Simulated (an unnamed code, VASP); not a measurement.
# NbC: VASP beside the unnamed code

POSCAR

```
NbC
1.0
    0.0000000000      2.2000000000      2.2000000000
    2.2000000000      0.0000000000      2.2000000000
    2.2000000000      2.2000000000      0.0000000000
Nb C
1 1
Direct
    0.0000000000      0.0000000000      0.0000000000
    0.5000000000      0.5000000000      0.5000000000
```

The input INCAR.step1:

```
PREC = Accurate
ENCUT = 520
EDIFF = 1E-5
ISMEAR = 0
SIGMA = 0.05
LREAL = F
LASPH = T
NELM = 120
ALGO = Normal
ISIF = 2
LWAVE = T
LCHARG = F
NBANDS = 16
GGA = PE
GGA_COMPAT = F
KPAR = 4
```

Contents of INCAR.step2:

```
PREC = Accurate
ENCUT = 520
EDIFF = 1E-6
ISMEAR = 0
SIGMA = 0.05
LREAL = F
LASPH = T
NELM = 120
ALGO = Normal
ISIF = 2
LWAVE = F
LCHARG = F
GGA = PE
LHFCALC = T
AEXX = 0.2
PRECFOCK = Normal
NBANDS = 16
ISTART = 1
GGA_COMPAT = F
KPAR = 4
```

File KPOINTS:

```
Automatic mesh
0
Gamma
  8 8 8
```

Input for the unnamed code:

```yaml
crystal:
  lattice:
    - [0.0, 2.2, 2.2]
    - [2.2, 0.0, 2.2]
    - [2.2, 2.2, 0.0]
  atoms:
    - { symbol: Nb, position: [0.0, 0.0, 0.0] }
    - { symbol: C, position: [0.5, 0.5, 0.5] }
basis:
  ecutwfc: 420
  ecutrho_ratio: 4
kpoints:
  mp_grid: { grid: [8, 8, 8] }
hamiltonian:
  xc: { exchange: pbe, correlation: pbe, exx: { coeff: 0.2 } }
scf:
  occupations: { method: gaussian, width: 0.05 }
  n_extra_bands: 9
output:
  forces: true
  stress: true
  eigenvalues: true
  populations: true
  dos: { projected: true, de: 0.02 }
```

Alike in both runs: task single point; functional PBE-based global hybrid with a share of 0.2 of exact exchange; k mesh 8 × 8 × 8; occupations gaussian, width 0.05 eV; no spin polarisation.

|  | VASP | unnamed code |
| --- | --- | --- |
| version | VASP 6.6.1 | unnamed code |
| potentials or method | VASP PAW PBE potentials, release 64 (Nb_sv, C) | scalar-relativistic, plane waves, PAW |
| plane-wave cutoff (eV) | 520 | 420 |
| valence electrons in the cell | 17 | 17 |

The unnamed code gave:

| Item | Value |
| --- | --- |
| gap on the k mesh at the Fermi level (eV) | none |
| pressure (GPa) | 14.0 |

Task: What did VASP give for the same quantities?

Result: gap on the k mesh at the Fermi level (eV): none; pressure (GPa): 13.2.

VASP's potentials were made for PBE, not for PBE-based global hybrid. A gap of «none» marks a metal or a gap that the smearing closes. The unnamed code's warnings: filled band counts differ across k points, stress exchange threshold loose, stress scf threshold loose.

Time and hardware:

- unnamed code: 13 s of wall time on 4 threads of an Arm Neoverse V1, started by `dft run input.yaml --threads 4 --pin off --max-ram 8192MiB --backend cpu --events-out ev --progress --plain --runs-dir out`.

Each time is that of a single run on a shared host, so it is rough. A run may also have computed things that aren't shown. The unnamed code was a development build. These times show the scale of the cost.
